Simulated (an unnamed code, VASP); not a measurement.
# CuGe4 in VASP and in the unnamed code

```
Ge Cu
1.0
     4.03036    0.00000    0.00000
    -2.01518    3.49039    0.00000
     0.00000    0.00000   21.59841
Ge Cu
4 1
Direct
  0.33333 0.66667 0.18520
  0.00000 0.00000 0.22329
  0.00000 0.00000 0.34431
  0.66667 0.33333 0.37958
  0.66667 0.55556 0.50922
```

Alike in both runs: task single point; functional PBE; dispersion D3(BJ); k mesh 9 × 9 × 1; occupations gaussian, width 0.1 eV; no spin polarisation.

```csv
,VASP,unnamed code
version,VASP 6.6.1,unnamed code
potentials or method,"VASP PAW PBE potentials, release 64 (Ge_d, Cu)","scalar-relativistic, plane waves, PAW"
plane-wave cutoff (eV),520,420
valence electrons in the cell,67,75
```

The unnamed code gave:

```
gap on the k mesh at the Fermi level (eV) : none
rms of the force components (eV/Å)        : 0.340
```

Task: Estimate VASP's values.

Result: gap on the k mesh at the Fermi level (eV): none; rms of the force components (eV/Å): 0.338.

Atom by atom the forces differ by 0.002 eV/Å (rms over components). A gap of «none» marks a metal or a gap that the smearing closes. VASP's potentials hold 67 valence electrons a cell and the unnamed code's 75, so a difference there can come from the potentials and not from the codes.

Time and hardware:

- unnamed code: 59 s of wall time on 1 thread of an Arm Neoverse V2, started by `dft run input.yaml --threads 1 --pin off --max-ram 3072MiB --backend cpu --events-out ev --progress --plain --runs-dir out`.

Each run was timed once on a host shared with other jobs, which can slow it. A run may also have computed things that aren't shown. The unnamed code was a development build.
